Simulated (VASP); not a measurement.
# Zn3Cd5Ge8P16 (P1) in VASP: single point with HSE06

Aim: the single point of Zn3Cd5Ge8P16 with HSE06.

Everything below comes from runs of VASP 6.6.1. Logs are shortened: lines on timing, memory, paths and dates and some standing lists are left out, and cuts for length are marked.

## (1) The cell of the first run

The typed cell holds 64 atoms: a = 11.194 Å, b = 11.201 Å, c = 10.813 Å, α = 90.00°, β = 90.00°, γ = 90.00°.

## (2) Single point, HSE06

Input file POSCAR:

```
Zn3Cd5Ge8P16
1.0
   11.1938330000     -0.0004830000     -0.0001700000
   -0.0004820000     11.2012120000     -0.0001700000
   -0.0001610000     -0.0001610000     10.8126850000
Zn Cd Ge P
6 10 16 32
Direct
    0.9996490000      0.0003900000      0.0005570000
    0.4980870000      0.9974480000      0.0016310000
    0.4988280000      0.7517490000      0.2515990000
    0.2490140000      0.5009010000      0.7493870000
    0.2495540000      0.7468300000      0.5004890000
    0.7470730000      0.7510990000      0.4993730000
    0.0006610000      0.4975320000      0.9998730000
    0.4998290000      0.5034820000      0.0011060000
    0.0022520000      0.2483870000      0.2509040000
    0.9984730000      0.7516270000      0.2514900000
    0.5028720000      0.2479860000      0.2500770000
    0.2516620000      0.9995050000      0.7521390000
    0.7523130000      0.9999870000      0.7524230000
    0.7494840000      0.5007680000      0.7495960000
    0.2517270000      0.2530890000      0.5020060000
    0.7497040000      0.2505110000      0.5008930000
    0.0000740000      0.9939510000      0.4981200000
    0.0029710000      0.5066460000      0.5021390000
    0.4996110000      0.9924840000      0.4971850000
    0.4984830000      0.5091820000      0.5008870000
    0.2529440000      0.9957340000      0.2479800000
    0.2529720000      0.5062900000      0.2499490000
    0.7480860000      0.9953620000      0.2472100000
    0.7474040000      0.5059880000      0.2526100000
    0.2507170000      0.2474480000      0.9994420000
    0.2526880000      0.7531170000      0.9982240000
    0.7500410000      0.2451980000      0.0008660000
    0.7480300000      0.7561380000      0.9994480000
    0.0039620000      0.2507440000      0.7498340000
    0.0025120000      0.7510260000      0.7500480000
    0.4980490000      0.2506580000      0.7506330000
    0.4971140000      0.7506820000      0.7474680000
    0.1334510000      0.1159550000      0.1188680000
    0.1394210000      0.6277910000      0.1233650000
    0.6314220000      0.1154100000      0.1184330000
    0.6330160000      0.6353980000      0.1309850000
    0.1102910000      0.1219270000      0.6228680000
    0.1245940000      0.6262350000      0.6275690000
    0.6076240000      0.1222730000      0.6235450000
    0.6177690000      0.6330840000      0.6211470000
    0.3604670000      0.3737230000      0.1267390000
    0.3746470000      0.8734640000      0.1243890000
    0.8570830000      0.3745940000      0.1277040000
    0.8677010000      0.8811970000      0.1178310000
    0.3750510000      0.1091270000      0.3748350000
    0.3744850000      0.6265470000      0.3742660000
    0.8729450000      0.1068780000      0.3737390000
    0.8684790000      0.6195030000      0.3830170000
    0.1257010000      0.3940080000      0.3738830000
    0.1331700000      0.8802200000      0.3802250000
    0.6217650000      0.3923090000      0.3766750000
    0.6254330000      0.8743560000      0.3728660000
    0.1332000000      0.3656440000      0.8683870000
    0.1185740000      0.8689220000      0.8819820000
    0.6255740000      0.3593780000      0.8754420000
    0.6149150000      0.8677900000      0.8785610000
    0.3840650000      0.3851370000      0.6315640000
    0.3797740000      0.8674990000      0.6178500000
    0.8915490000      0.3764380000      0.6247980000
    0.8823950000      0.8662420000      0.6185560000
    0.3818780000      0.1322350000      0.8819160000
    0.3675170000      0.6330930000      0.8665870000
    0.8843800000      0.1348230000      0.8809400000
    0.8736820000      0.6402570000      0.8756030000
```

Input file INCAR.step1:

```
  ALGO = Normal
  EDIFF = 1E-5
  ENCUT = 520
  GGA = PE
  ISIF = 2
  ISMEAR = -1
  LASPH = True
  LREAL = Auto
  LUSENCCL = False
  LWAVE = True
  NBANDS = 326
  NELM = 80
  PREC = Accurate
  SIGMA = 0.05
```

Input file INCAR.step2:

```
  ALGO = Normal
  EDIFF = 1E-6
  ENCUT = 520
  GGA = PE
  HFSCREEN = 0.2079
  ISIF = 2
  ISMEAR = -1
  ISTART = 1
  LASPH = True
  LCHARG = True
  LELF = True
  LHFCALC = True
  LREAL = Auto
  LUSENCCL = False
  LVHAR = True
  LWAVE = False
  NBANDS = 326
  NELM = 80
  PREC = Accurate
  PRECFOCK = Fast
  SIGMA = 0.05
```

Input file KPOINTS:

```
k-points
0
Gamma
  1 1 1
```

Potentials or basis: VASP PAW PBE potentials, release 64 (Zn, Cd, Ge_d, P).

Started as:

```console
$ cat potpaw_PBE.64/Zn/POTCAR potpaw_PBE.64/Cd/POTCAR potpaw_PBE.64/Ge_d/POTCAR potpaw_PBE.64/P/POTCAR > POTCAR
$ cp INCAR.step1 INCAR
$ mpirun -np 1 vasp_gam > vasp.out
$ cp INCAR.step2 INCAR
$ mpirun -np 1 vasp_gam > vasp.out
```

OUTCAR:

```text
EDIFF = 1E-6
   ENCUT = 520
   GGA = PE
   HFSCREEN = 0.2079
   ISIF = 2
   ISMEAR = -1
   ISTART = 1
   LASPH = True
   LHFCALC = True
   LREAL = Auto
   NELM = 80
   PREC = Accurate
   PRECFOCK = Fast

 ion  position               nearest neighbor table
   1  1.000  0.000  0.001-  33 2.36  44 2.36  54 2.36  63 2.37
   2  0.498  0.997  0.002-  35 2.36  56 2.36  42 2.37  61 2.38
   3  0.499  0.752  0.252-  52 2.37  36 2.38  46 2.38  42 2.38
   4  0.249  0.501  0.749-  62 2.36  57 2.36  53 2.37  38 2.38
   5  0.250  0.747  0.500-  58 2.36  50 2.37  46 2.37  38 2.38
   6  0.747  0.751  0.499-  40 2.36  48 2.37  60 2.37  52 2.37
[... 56 lines left out ...]
  63  0.884  0.135  0.881-  27 2.34  29 2.34   1 2.37  13 2.53
  64  0.874  0.640  0.876-  28 2.34  30 2.34  14 2.50   7 2.53

  LATTYP: Found a triclinic cell.
 ALAT       =    15.8350066895
 B/A-ratio  =     0.7069042174
 C/A-ratio  =     0.6828342554
 COS(alpha) =     0.0000300762
 COS(beta)  =     0.0000425289
 COS(gamma) =     0.7068432566

  Lattice vectors:

 A1 = (  11.1933510000,  11.2007290000,  -0.0003400000)
 A2 = (  11.1938330000,  -0.0004830000,  -0.0001700000)
 A3 = (   0.0001610000,   0.0001610000, -10.8126850000)

Analysis of symmetry for initial positions (statically):
=====================================================================
 Subroutine PRICEL returns:
 Original cell was already a primitive cell.

 Routine SETGRP: Setting up the symmetry group for a
 triclinic supercell.

 Subroutine GETGRP returns: Found  1 space group operations
 (whereof  1 operations were pure point group operations)
 out of a pool of  2 trial point group operations.

The static configuration has the point symmetry C_1 .

Analysis of symmetry for dynamics (positions and initial velocities):
=====================================================================
 Subroutine PRICEL returns:
 Original cell was already a primitive cell.

 Routine SETGRP: Setting up the symmetry group for a
 triclinic supercell.

 Subroutine GETGRP returns: Found  1 space group operations
 (whereof  1 operations were pure point group operations)
 out of a pool of  2 trial point group operations.

The dynamic configuration has the point symmetry C_1 .

 Subroutine INISYM returns: Found  1 space group operations
 (whereof  1 operations are pure point group operations),
 and found     1 'primitive' translations

----------------------------------------------------------------------------------------

                                     Primitive cell

  volume of cell :    1355.7431

  direct lattice vectors                    reciprocal lattice vectors
    11.193833000 -0.000483000 -0.000170000     0.089334905  0.000003844  0.000001330
    -0.000482000 11.201212000 -0.000170000     0.000003852  0.089276054  0.000001329
    -0.000161000 -0.000161000 10.812685000     0.000001405  0.000001404  0.092483967

  length of vectors
    11.193833012 11.201212012 10.812685002     0.089334905  0.089276054  0.092483967

  position of ions in fractional coordinates (direct lattice)
     0.999649000  0.000390000  0.000557000
     0.498087000  0.997448000  0.001631000
     0.498828000  0.751749000  0.251599000
     0.249014000  0.500901000  0.749387000
     0.249554000  0.746830000  0.500489000
     0.747073000  0.751099000  0.499373000
[... 56 lines left out ...]
     0.884380000  0.134823000  0.880940000
     0.873682000  0.640257000  0.875603000

  ion indices of the primitive-cell ions
   primitive index   ion index
                 1           1
                 2           2
                 3           3
                 4           4
                 5           5
                 6           6
[... 56 lines left out ...]
                63          63
                64          64

----------------------------------------------------------------------------------------

 KPOINTS: k-points

Automatic generation of k-mesh.
 Grid dimensions read from file:
 generate k-points for:    1    1    1

 Generating k-lattice:

  Cartesian coordinates                     Fractional coordinates (reciprocal lattice)
     0.089334905  0.000003844  0.000001330     1.000000000  0.000000000 -0.000000000
     0.000003852  0.089276054  0.000001329     0.000000000  1.000000000 -0.000000000
     0.000001405  0.000001404  0.092483967     0.000000000  0.000000000  1.000000000

  Length of vectors
     0.089334905  0.089276054  0.092483967

  Shift w.r.t. Gamma in fractional coordinates (k-lattice)
     0.000000000  0.000000000  0.000000000

 Subroutine IBZKPT returns following result:
 ===========================================

 Found      1 irreducible k-points:

 Following reciprocal coordinates:
            Coordinates               Weight
  0.000000  0.000000  0.000000      1.000000
   k-points           NKPTS =      1   k-points in BZ     NKDIM =      1   number of bands    NBANDS=    326
   number of dos      NEDOS =    301   number of ions     NIONS =     64
   total plane-waves  NPLWV = 564480
   dimension x,y,z NGX =    84 NGY =   84 NGZ =   80
   dimension x,y,z NGXF=   168 NGYF=  168 NGZF=  160
   ions per type =               6  10  16  32
   NGX,Y,Z   is equivalent  to a cutoff of  12.48, 12.47, 12.30 a.u.
   NGXF,Y,Z  is equivalent  to a cutoff of  24.95, 24.93, 24.60 a.u.
 SYSTEM =  unknown system
   PREC   = accura    normal or accurate (medium, high low for compatibility)
   ISTART =      1    job   : 0-new  1-cont  2-samecut
   ICHARG =      0    charge: 1-file 2-atom 10-const
   ISPIN  =      1    spin polarized calculation?
   LNONCOLLINEAR =      F non collinear calculations
   LSORBIT =      F    spin-orbit coupling
   LASPH  =      T    aspherical Exc in radial PAW
   ENCUT  =  520.0 eV  38.22 Ry    6.18 a.u.  20.81 20.83 20.10*2*pi/ulx,y,z
   NELM   =     80;   NELMIN=  2; NELMDL=  0     # of ELM steps
   EDIFF  = 0.1E-05   stopping-criterion for ELM
   LREAL  =      T    real-space projection
   EDIFFG = 0.1E-04   stopping-criterion for IOM
   NSW    =      0    number of steps for IOM
   IBRION =     -1    ionic relax: 0-MD 1-quasi-New 2-CG
   NFREE  =      0    steps in history (QN), initial steepest desc. (CG)
   ISIF   =      2    stress and relaxation
   ISYM   =      3    0-nonsym 1-usesym 2-fastsym
   POTIM  = 0.5000    time-step for ionic-motion
   TEBEG  =    0.0;   TEEND  =   0.0 temperature during run
   PSTRESS=    0.0 pullay stress
   NELECT =     576.0000    total number of electrons
   NUPDOWN=      -1.0000    fix difference up-down
   EMIN   =  10.00;   EMAX   =-10.00  energy-range for DOS
   EFERMI =   0.00;   METHOD = LEGACY
   ISMEAR =    -1;   SIGMA  =   0.05  broadening in eV -4-tet -1-fermi 0-gaus
   EFERMI_NEDOS =   21; number of points for ismear=-14 and -15
   IALGO  =     38    algorithm
   IMIX   =      1    mixing-type and parameters
     AMIX     =   0.40;   BMIX     =  1.00
     AMIX_MAG =   1.60;   BMIX_MAG =  1.00
  volume/ion in A,a.u.               =      21.18       142.95
  Fermi-wavevector in a.u.,A,eV,Ry     =   1.230712  2.325709 20.608101  1.514653
  Thomas-Fermi vector in A             =   2.365550
   LORBIT       =      0    0 simple, 1 ext, 2 COOP (PROOUT), +10 PAW based schemes
   GGA     = PE    functional components
   LHFCALC =     T    Hartree Fock is set to
   PRECFOCK=fast      Normal, Fast or Accurate (Low or Medium for compatibility)
   ENCUT4O =  -1.0   cutoff for four orbital integrals eV
   NKREDX  =     1    reduce k-point grid by
   NKREDY  =     1    reduce k-point grid by
   NKREDZ  =     1    reduce k-point grid by
   AEXX    =    0.2500 exact exchange contribution
   HFSCREEN=    0.2079 screening length (either q_TF or 0.3 A-1)
   HFSCREENC=   0.2079 screening length for correlation (either q_TF or 0.3 A-1)
   ENCUTFOCK=  -1.0 apply spherical cutoff to Coloumb kernel
   IVDW    =     0    specifies the selected vdW correction
   LEPSILON=     F    determine dielectric tensor
   LRPA    =     F    only Hartree local field effects (RPA)
 non-spin polarized calculation
  energy-cutoff  :      520.00
  volume of cell :     1355.74
 maximum number of plane-waves:     18233
 NGX is ok and might be reduce to    84
  NGX = 48; NGY = 48; NGZ = 42

 number of electron     576.0000008 magnetization

 Free energy of the ion-electron system (eV)
  ---------------------------------------------------
  ext. energy  EPLUGINS =         0.00000000
  ---------------------------------------------------
  free energy    TOTEN  =      -316.32529454 eV

  energy without entropy =     -316.32529451  energy(sigma->0) =     -316.32529453

 E-fermi :   4.6447     XC(G=0):  -8.0963

 val. band max:        3.7058956222   @ k =   0.0000   0.0000   0.0000
 cond. band min:       5.6205955736   @ k =   0.0000   0.0000   0.0000
 fundamental gap:      1.9146999514
 Fermi energy:         4.6447164817

 k-point     1 :       0.0000    0.0000    0.0000
  band No.  band energies     occupation
      1     -24.3277      2.00000
      2     -24.3265      2.00000
      3     -24.3247      2.00000
      4     -24.3238      2.00000
      5     -24.3228      2.00000
      6     -24.3216      2.00000
[... 292 lines left out ...]
    299       6.1173      0.00000
    300       6.1508      0.00000
 [bands above 300 left out]

------------------------ aborting loop because EDIFF is reached ----------------------------------------

  FORCE on cell =-STRESS in cart. coord.  units (eV):
  Direction    XX          YY          ZZ          XY          YZ          ZX
  --------------------------------------------------------------------------------------
  -------------------------------------------------------------------------------------
  Total       15.4641651     15.4158774     10.6400338      1.0725095      1.6281547      1.0041755
  in kB       18.2750961     18.2180312     12.5740795      1.2674602      1.9241054      1.1867051
  external PRESSURE =      16.3557356 kB  Pullay stress =       0.0000000 kB

 VOLUME and BASIS-vectors are now :
 -----------------------------------------------------------------------------
  energy-cutoff  :      520.00
  volume of cell :     1355.74
      direct lattice vectors                 reciprocal lattice vectors
    11.193833000 -0.000483000 -0.000170000     0.089334905  0.000003844  0.000001330
    -0.000482000 11.201212000 -0.000170000     0.000003852  0.089276054  0.000001329
    -0.000161000 -0.000161000 10.812685000     0.000001405  0.000001404  0.092483967

 POSITION                                       TOTAL-FORCE (eV/Angst)
 -----------------------------------------------------------------------------------
     11.18990      0.00389      0.00585         0.003213     -0.020865     -0.041214
      5.57502     11.17239      0.01738         0.006482     -0.018657     -0.042071
      5.58339      8.42022      2.72025         0.004424      0.004986     -0.023336
      2.78706      5.61046      8.10276        -0.013258      0.011609     -0.017109
      2.79303      8.36520      5.41146         0.004546     -0.005690     -0.017137
      8.36217      8.41278      5.39931        -0.000391     -0.007373     -0.031880
[... 56 lines left out ...]
      9.89940      1.50961      9.52515        -0.001787      0.468889     -0.008143
      9.77940      7.17109      9.46736         0.036448      0.498255      0.044678
 -----------------------------------------------------------------------------------
    total drift:                                0.012633      0.023077      0.000209

  FREE ENERGIE OF THE ION-ELECTRON SYSTEM (eV)
  ---------------------------------------------------
  free  energy   TOTEN  =      -316.3252945432 eV

  energy  without entropy=     -316.3252945122  energy(sigma->0) =     -316.32529453
```

Run time: 8.8 min. Hardware: 1 × NVIDIA H100 80GB with 1 thread of AMD EPYC 7R13 (Zen 3), shared host; peak memory 1.9 GiB.

What came out:

| Property | Result |
| --- | --- |
| Free energy | -316.3253 eV |
| Pressure | 1.6 GPa |
| Largest force | 0.581 eV/Å |
| Band gap on the k mesh | 1.91 eV |

Forces in eV/Å, atoms in the order of the input:
```
Zn   0.003 -0.021 -0.041
Zn   0.006 -0.019 -0.042
Zn   0.004  0.005 -0.023
Zn  -0.013  0.012 -0.017
Zn   0.005 -0.006 -0.017
Zn   0.000 -0.007 -0.032
Cd  -0.027 -0.019 -0.029
Cd  -0.034 -0.013 -0.043
Cd  -0.025 -0.022 -0.040
Cd  -0.012 -0.029 -0.044
Cd  -0.036 -0.023 -0.050
Cd  -0.021 -0.039 -0.055
Cd  -0.018 -0.033 -0.052
Cd  -0.033 -0.013 -0.044
Cd  -0.025 -0.025 -0.051
Cd  -0.017 -0.036 -0.051
Ge  -0.124 -0.054  0.002
Ge  -0.050 -0.103 -0.015
Ge  -0.143 -0.039 -0.015
Ge  -0.024 -0.063 -0.023
Ge  -0.053 -0.067 -0.011
Ge  -0.114 -0.084 -0.019
Ge  -0.043 -0.092 -0.028
Ge  -0.094 -0.096  0.005
Ge  -0.086 -0.053 -0.003
Ge  -0.075 -0.105 -0.012
Ge  -0.119 -0.033 -0.016
Ge  -0.062 -0.073 -0.016
Ge  -0.059 -0.084 -0.037
Ge  -0.108 -0.051  0.000
Ge  -0.044 -0.114 -0.009
Ge  -0.095 -0.083 -0.016
P    0.571  0.069  0.086
P    0.498  0.027  0.003
P    0.557  0.071  0.064
P    0.477 -0.011 -0.031
P   -0.396  0.083  0.033
P   -0.467  0.045 -0.002
P   -0.389  0.072  0.038
P   -0.444  0.049  0.007
P   -0.384  0.075  0.036
P   -0.446  0.028 -0.012
P   -0.403  0.077  0.050
P   -0.460  0.055  0.004
P    0.077 -0.401  0.035
P    0.058 -0.450  0.009
P    0.068 -0.393  0.049
P    0.068 -0.425  0.014
P    0.041  0.500 -0.002
P   -0.017  0.482  0.013
P    0.039  0.525  0.024
P    0.025  0.508  0.063
P    0.076 -0.456  0.031
P    0.055 -0.413  0.008
P    0.094 -0.428  0.036
P    0.055 -0.400  0.031
P    0.476 -0.008  0.005
P    0.550  0.055  0.070
P    0.490  0.047  0.004
P    0.569  0.067  0.061
P   -0.013  0.505 -0.008
P    0.079  0.559  0.090
P   -0.002  0.469 -0.008
P    0.036  0.498  0.045
```

Stress tensor (GPa, compression positive):
```
1.83 0.13 0.12
0.13 1.82 0.19
0.12 0.19 1.26
```

Caveat: the k points lie up to 0.58 Å⁻¹ apart; the PAW data sets were made with another functional, which shifts forces and pressure a little. A k mesh can miss the band edges.
